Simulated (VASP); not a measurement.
Mn, 2 atoms in the cell. It takes space group Fd-3m (No. 227, cubic). The conventional cell has a = 4.691 Å, b = 4.691 Å, c = 4.691 Å, α = 90.00°, β = 90.00°, γ = 90.00°. Mn (site symmetry -43m) has 4 Mn at 2.03 Å within 2.7 Å. This isn't the form of Mn at room conditions, which is a 58-atom cubic cell.

| Item | Value |
| --- | --- |
| Program | VASP 6.6.1 |
| Task | single point |
| Functional | r2SCAN |
| Potentials or basis | VASP PAW PBE potentials, release 64 (Mn_sv) |
| Cutoff | 750 eV |
| k mesh | 13 × 13 × 13 |
| Occupations | fermi-dirac, width 0.1 eV |
| Spin | no spin polarisation |
| Dipole correction | no |
| Further INCAR settings | ALGO = Normal; EDIFF = 1e-06; NBANDS = 22 |

Potentials or basis: VASP PAW PBE potentials, release 64 (Mn_sv).

Command:

```bash
$ cat potpaw_PBE.64/Mn_sv/POTCAR > POTCAR
$ cp INCAR.step1 INCAR
$ mpirun -np 1 vasp_std > vasp.out
$ cp INCAR.step2 INCAR
$ mpirun -np 1 vasp_std > vasp.out
```

Hardware: 1 thread of Intel(R) Xeon(R) Platinum 8488C (Sapphire Rapids), on a shared host.

How long does it take, and how much memory?

Run time: 5.4 min on 1 thread of Intel(R) Xeon(R) Platinum 8488C (Sapphire Rapids), with other jobs on the host, peak memory 0.21 GiB. Counts: k points 84.
